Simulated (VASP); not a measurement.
The system is Ho4S.

```
Ho S
1.0
     5.36236    0.00000    0.00000
    -2.68118    4.64394    0.00000
     0.00000    0.00000    5.82490
Ho S
4 1
Direct
  0.50000 0.00000 0.50000
  0.00000 0.50000 0.50000
  0.50000 0.50000 0.50000
  0.00000 0.00000 0.00000
  0.00000 0.00000 0.50000
```

The cell was generated, and may not be a known phase.

```yaml
Program: VASP 6.6.1
Task: relaxation of cell and atoms
Functional: PBE
Potentials_or_basis: VASP PAW PBE potentials, release 64 (Ho_3, S), 4f in core
Cutoff: 500 eV
k_mesh: 4 × 4 × 3
Occupations: gaussian, width 0.2 eV
Spin: no spin polarisation
```

At the start: pressure 10.4 GPa; volume 29.01 Å³/atom.

How do energy, volume and symmetry change on relaxing?

Over 6 steps the energy falls by 601.7 meV/atom and the volume is 33.41 Å³/atom (+15.2 %); space group P6/mmm (No. 191, to 0.1 Å) before and after.

Step by step:
```csv
step,energy change (eV),largest force (eV/Å),pressure (GPa),volume (Å³)
1,0.0000,0.0000,10.40,145.05
2,-2.5193,0.0000,-3.53,185.26
3,-2.5221,0.0000,-3.62,186.08
4,-2.9750,0.0000,-0.45,170.11
5,-2.9833,0.0000,-0.96,171.70
6,-3.0086,0.0000,-0.23,167.07
```

Final structure:
```yaml
crystal:
  lattice:
    - [6.22920, 0.00000, 0.00000]
    - [-3.11460, 5.39464, 0.00000]
    - [0.00000, 0.00000, 4.97170]
  atoms:
    - { symbol: Ho, position: [0.50000, 0.00000, 0.50000] }
    - { symbol: Ho, position: [0.00000, 0.50000, 0.50000] }
    - { symbol: Ho, position: [0.50000, 0.50000, 0.50000] }
    - { symbol: Ho, position: [0.00000, 0.00000, 0.00000] }
    - { symbol: S, position: [0.00000, 0.00000, 0.50000] }
```

Caveat: the volume moved by over 15 % at a fixed basis, so the end points are rough; the run has no spin polarisation.

Run time: the PBE cell relaxation behind this (5 atoms in its input) took 89 s of wall time on one MPI rank of Intel Xeon 6975P-C (Granite Rapids). The command was `mpirun -np 1 vasp_std > vasp.out`. The host was shared, so the time is rough.
